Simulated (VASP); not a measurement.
# RaF2 (Fm-3m) in VASP: notebook

RaF2 is run at these levels: PBE; tasks: single point.

All numbers are computed with VASP 6.6.1; they aren't measurements. Logs are shortened: lines on timing, memory, paths and dates and some standing lists are left out, and cuts for length are marked.

## Step 1: The cell of the first run

Symmetry: Fm-3m, No. 225, cubic system. Conventional cell: a = 6.533 Å, b = 6.533 Å, c = 6.533 Å, α = 90.00°, β = 90.00°, γ = 90.00°. Ra (site symmetry m-3m) has 8 F at 2.83 Å within 3.7 Å. Within 3.7 Å of F (site symmetry -43m) lie 4 Ra at 2.83 Å and 6 F at 3.27 Å.

## Step 2: Single point, PBE

File INCAR:

```
SYSTEM = RaF2
PREC     = Accurate       ! precision mode
ENCUT    = 520            ! plane-wave cutoff, eV
EDIFF    = 1E-6           ! SCF threshold, eV
ISMEAR   = 0              ! smearing method
SIGMA    = 0.05           ! smearing width, eV
LREAL    = .False.        ! projectors in reciprocal space
LASPH    = .True.         ! aspherical terms in the spheres
NELM     = 100            ! most SCF steps
ALGO     = Normal         ! electronic algorithm
ISIF     = 2              ! what is computed and relaxed
LWAVE    = .False.        ! write WAVECAR
LCHARG   = .False.        ! write CHGCAR
GGA      = PE             ! functional
NBANDS   = 19             ! bands
```

File KPOINTS:

```
Automatic mesh
0
Gamma
  10 10 10
  0 0 0
```

File POSCAR:

```
RaF2
1.0
    0.0000000000      3.2667386050      3.2667386050
    3.2667386050      0.0000000000      3.2667386050
    3.2667386050      3.2667386050      0.0000000000
Ra F
1 2
Direct
    0.0000000000      0.0000000000      0.0000000000
    0.2500000000      0.2500000000      0.2500000000
    0.7500000000      0.7500000000      0.7500000000
```

Potentials or basis: VASP PAW PBE potentials, release 64 (Ra_sv, F).

Started as:

```bash
$ cat potpaw_PBE.64/Ra_sv/POTCAR potpaw_PBE.64/F/POTCAR > POTCAR
$ mpirun -np 1 vasp_std > vasp.out
```

OUTCAR:

```text
SYSTEM = RaF2
   PREC = Accurate
   ENCUT = 520
   EDIFF = 1E-6
   ISMEAR = 0
   LREAL = .False.
   LASPH = .True.
   NELM = 100
   ISIF = 2
   GGA = PE

 ion  position               nearest neighbor table
   1  0.000  0.000  0.000-
   2  0.250  0.250  0.250-
   3  0.750  0.750  0.750-

  LATTYP: Found a face centered cubic cell.
 ALAT       =     6.5334772100

  Lattice vectors:

 A1 = (   0.0000000000,   3.2667386050,   3.2667386050)
 A2 = (   3.2667386050,   0.0000000000,   3.2667386050)
 A3 = (   3.2667386050,   3.2667386050,   0.0000000000)

Analysis of symmetry for initial positions (statically):
=====================================================================
 Subroutine PRICEL returns:
 Original cell was already a primitive cell.

 Routine SETGRP: Setting up the symmetry group for a
 face centered cubic supercell.

 Subroutine GETGRP returns: Found 48 space group operations
 (whereof 48 operations were pure point group operations)
 out of a pool of 48 trial point group operations.

The static configuration has the point symmetry O_h .

Analysis of symmetry for dynamics (positions and initial velocities):
=====================================================================
 Subroutine PRICEL returns:
 Original cell was already a primitive cell.

 Routine SETGRP: Setting up the symmetry group for a
 face centered cubic supercell.

 Subroutine GETGRP returns: Found 48 space group operations
 (whereof 48 operations were pure point group operations)
 out of a pool of 48 trial point group operations.

The dynamic configuration has the point symmetry O_h .

 Subroutine INISYM returns: Found 48 space group operations
 (whereof 48 operations are pure point group operations),
 and found     1 'primitive' translations

----------------------------------------------------------------------------------------

                                     Primitive cell

  volume of cell :      69.7225

  direct lattice vectors                    reciprocal lattice vectors
     0.000000000  3.266738605  3.266738605    -0.153057854  0.153057854  0.153057854
     3.266738605  0.000000000  3.266738605     0.153057854 -0.153057854  0.153057854
     3.266738605  3.266738605  0.000000000     0.153057854  0.153057854 -0.153057854

  length of vectors
     4.619866040  4.619866040  4.619866040     0.265103979  0.265103979  0.265103979

  position of ions in fractional coordinates (direct lattice)
     0.000000000  0.000000000  0.000000000
     0.250000000  0.250000000  0.250000000
     0.750000000  0.750000000  0.750000000

  ion indices of the primitive-cell ions
   primitive index   ion index
                 1           1
                 2           2
                 3           3

----------------------------------------------------------------------------------------

 KPOINTS: Automatic mesh

Automatic generation of k-mesh.
 Grid dimensions read from file:
 generate k-points for:   10   10   10

 Generating k-lattice:

  Cartesian coordinates                     Fractional coordinates (reciprocal lattice)
    -0.015305785  0.015305785  0.015305785     0.100000000  0.000000000  0.000000000
     0.015305785 -0.015305785  0.015305785     0.000000000  0.100000000  0.000000000
     0.015305785  0.015305785 -0.015305785     0.000000000  0.000000000  0.100000000

  Length of vectors
     0.026510398  0.026510398  0.026510398

  Shift w.r.t. Gamma in fractional coordinates (k-lattice)
     0.000000000  0.000000000  0.000000000

 Subroutine IBZKPT returns following result:
 ===========================================

 Found     47 irreducible k-points:

 Following reciprocal coordinates:
            Coordinates               Weight
  0.000000  0.000000  0.000000      1.000000
  0.100000  0.000000  0.000000      8.000000
  0.200000  0.000000  0.000000      8.000000
  0.300000  0.000000  0.000000      8.000000
  0.400000  0.000000  0.000000      8.000000
  0.500000  0.000000  0.000000      4.000000
[... 16 lines left out ...]
  0.300000  0.300000  0.000000      6.000000
  0.400000  0.300000  0.000000     24.000000
 [... further k-points ...]
   k-points           NKPTS =     47   k-points in BZ     NKDIM =     47   number of bands    NBANDS=     19
   number of dos      NEDOS =    301   number of ions     NIONS =      3
   total plane-waves  NPLWV =  46656
   dimension x,y,z NGX =    36 NGY =   36 NGZ =   36
   dimension x,y,z NGXF=    72 NGYF=   72 NGZF=   72
   ions per type =               1   2
   NGX,Y,Z   is equivalent  to a cutoff of  12.95, 12.95, 12.95 a.u.
   NGXF,Y,Z  is equivalent  to a cutoff of  25.91, 25.91, 25.91 a.u.
 SYSTEM =  RaF2
   PREC   = accura    normal or accurate (medium, high low for compatibility)
   ISTART =      0    job   : 0-new  1-cont  2-samecut
   ICHARG =      2    charge: 1-file 2-atom 10-const
   ISPIN  =      1    spin polarized calculation?
   LNONCOLLINEAR =      F non collinear calculations
   LSORBIT =      F    spin-orbit coupling
   LASPH  =      T    aspherical Exc in radial PAW
   ENCUT  =  520.0 eV  38.22 Ry    6.18 a.u.   8.59  8.59  8.59*2*pi/ulx,y,z
   NELM   =    100;   NELMIN=  2; NELMDL= -5     # of ELM steps
   EDIFF  = 0.1E-05   stopping-criterion for ELM
   LREAL  =      F    real-space projection
   EDIFFG = 0.1E-04   stopping-criterion for IOM
   NSW    =      0    number of steps for IOM
   IBRION =     -1    ionic relax: 0-MD 1-quasi-New 2-CG
   NFREE  =      0    steps in history (QN), initial steepest desc. (CG)
   ISIF   =      2    stress and relaxation
   ISYM   =      2    0-nonsym 1-usesym 2-fastsym
   POTIM  = 0.5000    time-step for ionic-motion
   TEBEG  =    0.0;   TEEND  =   0.0 temperature during run
   PSTRESS=    0.0 pullay stress
   NELECT =      24.0000    total number of electrons
   NUPDOWN=      -1.0000    fix difference up-down
   EMIN   =  10.00;   EMAX   =-10.00  energy-range for DOS
[... 5 lines left out ...]
     AMIX     =   0.40;   BMIX     =  1.00
     AMIX_MAG =   1.60;   BMIX_MAG =  1.00
  volume/ion in A,a.u.               =      23.24       156.84
  Fermi-wavevector in a.u.,A,eV,Ry     =   1.147328  2.168135 17.910181  1.316361
  Thomas-Fermi vector in A             =   2.284008
   LORBIT       =      0    0 simple, 1 ext, 2 COOP (PROOUT), +10 PAW based schemes
   GGA     = PE    functional components
   LHFCALC =     F    Hartree Fock is set to
   AEXX    =    0.0000 exact exchange contribution
   IVDW    =     0    specifies the selected vdW correction
   LEPSILON=     F    determine dielectric tensor
   LRPA    =     F    only Hartree local field effects (RPA)
 non-spin polarized calculation
 Gauss-broadening in eV      SIGMA  =   0.05
  energy-cutoff  :      520.00
  volume of cell :       69.72
 maximum number of plane-waves:      1901
 NGX is ok and might be reduce to    36
   NGX = 17   NGY = 17   NGZ = 17

 number of electron      23.9999983 magnetization

 Free energy of the ion-electron system (eV)
  ---------------------------------------------------
  ext. energy  EPLUGINS =         0.00000000
  ---------------------------------------------------
  free energy    TOTEN  =       -16.32261551 eV

  energy without entropy =      -16.32261551  energy(sigma->0) =      -16.32261551

 E-fermi :  -1.1442     XC(G=0):  -8.4066

 val. band max:       -1.3689546655   @ k =  -0.2000   0.2000   0.0000
 cond. band min:       4.4152951336   @ k =   0.0000   0.0000   0.0000
 fundamental gap:      5.7842497991
 Fermi energy:        -1.1442452571

 k-point     1 :       0.0000    0.0000    0.0000
  band No.  band energies     occupation
      1     -26.4479      2.00000
      2     -20.3057      2.00000
      3     -20.2230      2.00000
      4      -8.0149      2.00000
      5      -8.0149      2.00000
      6      -8.0149      2.00000
[... 11 lines left out ...]
     18       9.9654      0.00000
     19      11.2689      0.00000

 k-point     2 :       0.1000    0.0000    0.0000
  band No.  band energies     occupation
      1     -26.4418      2.00000
      2     -20.3137      2.00000
      3     -20.2283      2.00000
      4      -8.0419      2.00000
      5      -8.0310      2.00000
      6      -8.0310      2.00000
[... 11 lines left out ...]
     18       9.9851      0.00000
     19      11.0404      0.00000

 k-point     3 :       0.2000    0.0000    0.0000
  band No.  band energies     occupation
      1     -26.4257      2.00000
      2     -20.3330      2.00000
      3     -20.2455      2.00000
      4      -8.1091      2.00000
      5      -8.0722      2.00000
      6      -8.0722      2.00000
[... 11 lines left out ...]
     18      10.0568      0.00000
     19      10.5784      0.00000

 k-point     4 :       0.3000    0.0000    0.0000
  band No.  band energies     occupation
      1     -26.4056      2.00000
      2     -20.3535      2.00000
      3     -20.2697      2.00000
      4      -8.1862      2.00000
      5      -8.1216      2.00000
      6      -8.1216      2.00000
[... 11 lines left out ...]
     18      10.2007      0.00000
     19      10.4216      0.00000

 k-point     5 :       0.4000    0.0000    0.0000
  band No.  band energies     occupation
      1     -26.3892      2.00000
      2     -20.3675      2.00000
      3     -20.2920      2.00000
      4      -8.2443      2.00000
      5      -8.1603      2.00000
      6      -8.1603      2.00000
[... 11 lines left out ...]
     18      10.4112      0.00000
     19      10.9052      0.00000

 k-point     6 :       0.5000    0.0000    0.0000
  band No.  band energies     occupation
      1     -26.3829      2.00000
      2     -20.3724      2.00000
      3     -20.3014      2.00000
      4      -8.2656      2.00000
      5      -8.1748      2.00000
      6      -8.1748      2.00000
[... 11 lines left out ...]
     18      10.5516      0.00000
     19      11.5478      0.00000

 k-point     7 :       0.1000    0.1000    0.0000
  band No.  band energies     occupation
      1     -26.4397      2.00000
      2     -20.3166      2.00000
      3     -20.2301      2.00000
      4      -8.0556      2.00000
      5      -8.0556      2.00000
      6      -8.0120      2.00000
[... 11 lines left out ...]
     18      10.0229      0.00000
     19      11.3078      0.00000

 k-point     8 :       0.2000    0.1000    0.0000
  band No.  band energies     occupation
      1     -26.4270      2.00000
      2     -20.3324      2.00000
      3     -20.2428      2.00000
      4      -8.1119      2.00000
      5      -8.1034      2.00000
      6      -8.0268      2.00000
[... 256 lines left out ...]
 k-point    20 :      -0.4000    0.2000    0.0000
  band No.  band energies     occupation
      1     -26.3741      2.00000
      2     -20.3652      2.00000
      3     -20.3272      2.00000
      4      -8.2945      2.00000
      5      -8.2297      2.00000
      6      -8.1683      2.00000
[... 11 lines left out ...]
     18      10.6272      0.00000
     19      11.1034      0.00000

 k-point    21 :      -0.3000    0.2000    0.0000
  band No.  band energies     occupation
      1     -26.3830      2.00000
      2     -20.3626      2.00000
      3     -20.3103      2.00000
      4      -8.2501      2.00000
      5      -8.1946      2.00000
      6      -8.1770      2.00000
[... 11 lines left out ...]
     18      10.8090      0.00000
     19      10.9288      0.00000

 k-point    22 :      -0.2000    0.2000    0.0000
  band No.  band energies     occupation
      1     -26.3986      2.00000
      2     -20.3568      2.00000
      3     -20.2819      2.00000
      4      -8.1882      2.00000
      5      -8.1845      2.00000
      6      -8.1191      2.00000
[... 11 lines left out ...]
     18      10.6042      0.00000
     19      10.8006      0.00000

 k-point    23 :       0.3000    0.3000    0.0000
  band No.  band energies     occupation
      1     -26.3914      2.00000
      2     -20.3801      2.00000
      3     -20.2733      2.00000
      4      -8.2793      2.00000
      5      -8.2793      2.00000
      6      -7.9877      2.00000
[... 11 lines left out ...]
     18      10.4503      0.00000
     19      11.4122      0.00000

 k-point    24 :       0.4000    0.3000    0.0000
  band No.  band energies     occupation
      1     -26.3784      2.00000
      2     -20.3926      2.00000
      3     -20.2895      2.00000
      4      -8.3288      2.00000
      5      -8.3223      2.00000
      6      -8.0003      2.00000
[... 11 lines left out ...]
     18      10.7012      0.00000
     19      11.2341      0.00000

 [... further k-points ...]

------------------------ aborting loop because EDIFF is reached ----------------------------------------

  FORCE on cell =-STRESS in cart. coord.  units (eV):
  Direction    XX          YY          ZZ          XY          YZ          ZX
  --------------------------------------------------------------------------------------
  -------------------------------------------------------------------------------------
  Total       -0.8603082     -0.8603082     -0.8603082     -0.0000000      0.0000000     -0.0000000
  in kB      -19.7693098    -19.7693098    -19.7693098     -0.0000000      0.0000000     -0.0000000
  external PRESSURE =     -19.7693098 kB  Pullay stress =       0.0000000 kB

 VOLUME and BASIS-vectors are now :
 -----------------------------------------------------------------------------
  energy-cutoff  :      520.00
  volume of cell :       69.72
      direct lattice vectors                 reciprocal lattice vectors
     0.000000000  3.266738605  3.266738605    -0.153057854  0.153057854  0.153057854
     3.266738605  0.000000000  3.266738605     0.153057854 -0.153057854  0.153057854
     3.266738605  3.266738605  0.000000000     0.153057854  0.153057854 -0.153057854

 POSITION                                       TOTAL-FORCE (eV/Angst)
 -----------------------------------------------------------------------------------
      0.00000      0.00000      0.00000        -0.000000     -0.000000     -0.000000
      1.63337      1.63337      1.63337         0.000000      0.000000      0.000000
      4.90011      4.90011      4.90011        -0.000000     -0.000000     -0.000000
 -----------------------------------------------------------------------------------
    total drift:                                0.000000      0.000000      0.000000

  FREE ENERGIE OF THE ION-ELECTRON SYSTEM (eV)
  ---------------------------------------------------
  free  energy   TOTEN  =       -16.3226155129 eV

  energy  without entropy=      -16.3226155129  energy(sigma->0) =      -16.32261551
```

Run time: 80 s. Hardware: 1 thread of Intel Xeon Platinum 8559C (Emerald Rapids), shared host; peak memory 0.25 GiB.

What came out:

```yaml
Free_energy: -16.3226 eV
Pressure: -2.0 GPa
Band_gap_on_the_k_mesh: 5.78 eV (least direct gap 5.88 eV)
```

Caveat: spin-orbit coupling is left out, which moves the levels of the heavy elements. A k mesh can miss the band edges.

[end of part 1 of 2]
